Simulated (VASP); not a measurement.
Wanted: the native input for a VASP 6.6.1 run.

| Item | Value |
| --- | --- |
| Task | single point |
| Functional | LDA |
| Potentials or basis | VASP PAW LDA potentials, release 64 (Al) |
| Cutoff | 500 eV |
| k mesh | 16 × 16 × 16 |
| Occupations | gaussian, width 0.05 eV |
| Spin | no spin polarisation |
| Dipole correction | no |
| Further INCAR settings | ALGO = Normal; EDIFF = 1e-06; NBANDS = 8 |

The structure of Al lies in POSCAR:

```
Al
1.0
    0.0000000000      2.0200000000      2.0200000000
    2.0200000000      0.0000000000      2.0200000000
    2.0200000000      2.0200000000      0.0000000000
Al
1
Direct
    0.0000000000      0.0000000000      0.0000000000
```

One way to write it, as run:

INCAR

```
SYSTEM = Al
ALGO = Normal ; EDIFF = 1E-6
ENCUT = 500 ; GGA = CA
GGA_COMPAT = .FALSE. ; ISIF = 2
ISMEAR = 0 ; LASPH = .TRUE.
LCHARG = .FALSE. ; LREAL = .FALSE.
LWAVE = .FALSE. ; NBANDS = 8
NELM = 120 ; PREC = Accurate
SIGMA = 0.05
```

KPOINTS

```
k-points
0
G
  16 16 16
  0 0 0
```

Potentials or basis: VASP PAW LDA potentials, release 64 (Al).

Command:

```bash
$ cat potpaw_LDA.64/Al/POTCAR > POTCAR
$ mpirun -np 1 vasp_std > vasp.out
```

It gave:

```yaml
Pressure: -3.2 GPa
Band_gap_on_the_k_mesh: zero (an odd number of electrons rules out a gap without spin polarisation)
```

Caveat: the cell stands under tension.

Wall time 10 s on 1 thread of Intel(R) Xeon(R) Processor (Emerald Rapids) (shared host), peak memory 0.13 GiB.
